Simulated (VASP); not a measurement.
Wanted: the native input for a VASP 6.6.1 run.

* Task: single point
* Functional: PBE
* Potentials or basis: VASP PAW PBE potentials, release 64 (Cu, Sb)
* Cutoff: 520 eV
* k mesh: 10 × 10 × 8
* Occupations: gaussian, width 0.05 eV
* Spin: no spin polarisation
* Dipole correction: no
* Further INCAR settings: ALGO = Normal; EDIFF = 1e-06; NBANDS = 18

The structure of CuSb2 lies in POSCAR:

```
CuSb2
1.0
    3.9715649279      0.0274025260     -0.0055064911
   -1.9620511803      3.5358421581      0.0178353867
   -0.0067747080      0.0214263409      4.8609000917
Cu Sb
1 2
Direct
   -0.0054210393      0.0861053062      0.0040511452
    0.3576159332      0.6398385496      0.2939086785
    0.6478051061      0.2740561442      0.7020401763
```

This cell differs from its parent crystal: atoms moved at random and the cell strained at random.

The input as run:

INCAR

```
PREC = Accurate
ENCUT = 520
EDIFF = 1E-6
ISMEAR = 0
SIGMA = 0.05
LREAL = False
LASPH = True
NELM = 60
ALGO = Normal
ISIF = 2
LWAVE = False
LCHARG = False
GGA = PE
NBANDS = 18
```

KPOINTS

```
regular mesh
0
Gamma
  10 10 8
```

Potentials or basis: VASP PAW PBE potentials, release 64 (Cu, Sb).

Command:

```sh
$ cat potpaw_PBE.64/Cu/POTCAR potpaw_PBE.64/Sb/POTCAR > POTCAR
$ mpirun -np 1 vasp_std > vasp.out
```

Results of the run:

```
Pressure               : 4.8 GPa
Largest force          : 1.979 eV/Å
Band gap on the k mesh : zero (an odd number of electrons rules out a gap without spin polarisation)
```

Caveat: the cell differs from its parent crystal (atoms moved at random and the cell strained at random); the cell stands under pressure; spin-orbit coupling is left out, which moves the levels of the heavy elements; an odd number of electrons without spin polarisation forces a metal; a magnetic or distorted state may lie lower.

Wall time 7.3 min on 1 thread of Intel(R) Xeon(R) Platinum 8259CL CPU @ 2.50GHz (Skylake/Cascade Lake), with other jobs on the host, peak memory 0.57 GiB.
